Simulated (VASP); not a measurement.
## TePdS: relaxation of cell and atoms with LDA

System: TePdS, a slab with vacuum.

```
CELL_PARAMETERS angstrom
3.80018 0.00000 0.00000
-1.90009 3.29106 0.00000
0.00000 0.00000 30.17986
ATOMIC_POSITIONS crystal
Pd 0.00000 0.00000 0.30128
S 0.33333 0.66667 0.34005
Te 0.66667 0.33333 0.25330
```

```
Program                : VASP 6.6.1
Task                   : relaxation of cell and atoms
Functional             : LDA
Potentials or basis    : VASP PAW LDA potentials, release 64 (Pd, S, Te)
Cutoff                 : 600 eV
k mesh                 : 12 × 12 × 1
Occupations            : fermi-dirac, width 0.02 eV
Spin                   : no spin polarisation
Dipole correction      : yes
Further INCAR settings : ALGO = Normal; EDIFF = 1e-06; IBRION = 2; EDIFFG = -0.005; NSW = 80; ISIF = 3
```

The relaxed cell is a = 3.711 Å, b = 3.711 Å, c = 29.953 Å, α = 90.00°, β = 90.00°, γ = 120.00°. The space group after relaxing (to 0.1 Å) is P3m1 (No. 156), the energy gained by relaxing is 26.7 meV/atom and the ionic steps are 18. The largest force after relaxing is 0.003 eV/Å and the band gap on the k mesh is 0.33 eV (least direct gap 0.97 eV).

Forces in eV/Å, atoms in the order of the input:
```
Pd   0.000  0.000  0.002
S    0.000  0.000  0.001
Te   0.000  0.000 -0.003
```

Step by step:
| step | energy change (eV) | largest force (eV/Å) | pressure (GPa) | volume (Å³) |
| --- | --- | --- | --- | --- |
| 1 | 0.0000 | 0.7165 | -1.04 | 377.45 |
| 2 | 0.0738 | 1.4786 | 1.86 | 334.56 |
| 3 | -0.0786 | 0.1154 | -0.03 | 358.42 |
| 4 | -0.0786 | 0.1202 | 0.00 | 358.04 |
| 5 | -0.0796 | 0.0428 | 0.00 | 357.67 |
| 6 | -0.0794 | 0.1263 | 0.00 | 357.18 |
| 7 | -0.0797 | 0.0523 | 0.00 | 357.48 |
| 8 | -0.0799 | 0.0269 | 0.00 | 357.39 |
| 9 | -0.0800 | 0.0098 | -0.01 | 357.25 |
| 10 | -0.0800 | 0.0068 | -0.01 | 357.28 |
| 11 | -0.0800 | 0.0077 | -0.01 | 357.29 |
| 12 | -0.0800 | 0.0159 | -0.01 | 357.34 |
| 13 | -0.0800 | 0.0086 | -0.01 | 357.30 |
| 14 | -0.0800 | 0.0137 | 0.01 | 356.98 |
| 15 | -0.0800 | 0.0060 | 0.00 | 357.17 |
| 16 | -0.0800 | 0.0059 | 0.00 | 357.18 |
| 17 | -0.0800 | 0.0055 | 0.00 | 357.17 |
| 18 | -0.0800 | 0.0032 | 0.00 | 357.18 |

Final structure:
```
Pd S Te
1.0
     3.71075    0.00000    0.00000
    -1.85537    3.21360    0.00000
     0.00000    0.00000   29.95256
Pd S Te
1 1 1
Direct
  0.00000 0.00000 0.30141
  0.33333 0.66667 0.33975
  0.66667 0.33333 0.25348
```

Levels at points of the mesh, in eV from the valence-band top:
| k point | band 9 | band 10 | band 11 | band 12 | band 13 | band 14 |
| --- | --- | --- | --- | --- | --- | --- |
| (0.00, 0.00, 0.00) | -0.61 | 0.00 | 0.00 | 2.38 | 2.38 | 4.01 |
| (0.50, 0.00, 0.00) | -2.51 | -2.01 | -1.49 | 1.50 | 1.96 | 4.39 |

Wall time 29 min on 1 thread of Intel Xeon 8259CL, on a shared host, peak memory 0.54 GiB.

Caveat: the relaxation moved the vacuum too, so the length across it says nothing of the material; spin-orbit coupling is left out, which moves the levels of the heavy elements.
